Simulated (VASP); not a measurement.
# MgTi2N: single point with PBE

Crystal: MgTi2N.

```
CELL_PARAMETERS angstrom
2.34785 -4.23721 0.00000
2.34785 4.23721 0.00000
0.00000 0.00000 3.04921
ATOMIC_POSITIONS crystal
Mg 0.00000 0.00000 0.00000
Ti 0.67184 0.32816 0.50000
Ti 0.32816 0.67184 0.50000
N 0.50000 0.50000 0.00000
```

The cell was generated, and may not be a known phase.

```
Program                : VASP 6.6.1
Task                   : single point
Functional             : PBE
Potentials or basis    : VASP PAW PBE potentials, release 64 (Mg, Ti_sv, N)
Cutoff                 : 600 eV
k mesh                 : 4 × 4 × 6
Occupations            : gaussian, width 0.1 eV
Spin                   : collinear spin
Starting moments       : [0.0, 1.0, 1.0, 0.0] μB
Dipole correction      : no
Further INCAR settings : ALGO = Normal; EDIFF = 1e-06; NBANDS = 28
```

```yaml
Pressure: -6.2 GPa
Largest_force: 2.022 eV/Å
Net_moment: 0.00 μB per cell
Valence_electrons_inside_the_program's_atomic_spheres: Mg 0.36; Ti 10.26; N 3.66
```

Forces in eV/Å, atoms in the order of the input:
```
Mg   0.000  0.000  0.000
Ti   0.000  2.022  0.000
Ti   0.000 -2.022  0.000
N    0.000  0.000  0.000
```

Stress tensor (GPa, compression positive):
```
  0.77   0.00   0.00
  0.00  -4.27   0.00
  0.00   0.00 -15.05
```

Levels at points of the mesh, in eV from the Fermi level:
Spin up:
| k point | band 12 | band 13 | band 14 | band 15 | band 16 | band 17 | band 18 | band 19 |
| --- | --- | --- | --- | --- | --- | --- | --- | --- |
| (0.00, 0.00, 0.00) | -4.27 | -3.33 | -0.96 | -0.92 | 0.29 | 1.46 | 1.96 | 2.22 |
| (0.50, 0.00, 0.00) | -3.36 | -1.59 | -1.02 | -0.49 | -0.31 | 0.22 | 1.46 | 1.96 |
| (0.50, 0.50, 0.00) | -3.38 | -3.22 | -1.82 | -0.04 | 0.16 | 1.28 | 1.82 | 2.03 |
| (0.00, 0.00, 0.50) | -3.57 | -1.39 | -1.30 | -0.98 | 0.34 | 0.45 | 0.94 | 2.62 |
| (0.50, 0.00, 0.50) | -3.71 | -1.34 | -1.27 | -0.11 | 0.25 | 0.25 | 1.81 | 2.43 |
| (0.50, 0.50, 0.50) | -3.71 | -1.10 | -0.85 | -0.70 | 0.19 | 1.09 | 1.34 | 1.69 |
Spin down:
```tsv
k point	band 12	band 13	band 14	band 15	band 16	band 17	band 18	band 19
(0.00, 0.00, 0.00)	-4.27	-3.33	-0.96	-0.92	0.30	1.46	1.96	2.22
(0.50, 0.00, 0.00)	-3.36	-1.59	-1.02	-0.49	-0.31	0.22	1.46	1.96
(0.50, 0.50, 0.00)	-3.38	-3.22	-1.82	-0.04	0.16	1.28	1.82	2.03
(0.00, 0.00, 0.50)	-3.57	-1.39	-1.30	-0.98	0.34	0.45	0.94	2.62
(0.50, 0.00, 0.50)	-3.71	-1.34	-1.27	-0.11	0.25	0.26	1.81	2.43
(0.50, 0.50, 0.50)	-3.71	-1.09	-0.85	-0.70	0.19	1.09	1.34	1.69
```

It took 4.2 min on 1 thread of Oxide Virtual Turin-like Processor (shared host), peak memory 0.24 GiB.

Caveat: the k points lie up to 0.38 Å⁻¹ apart; forces of over 1 eV/Å act on the atoms, so gaps and moduli don't describe the material at rest.
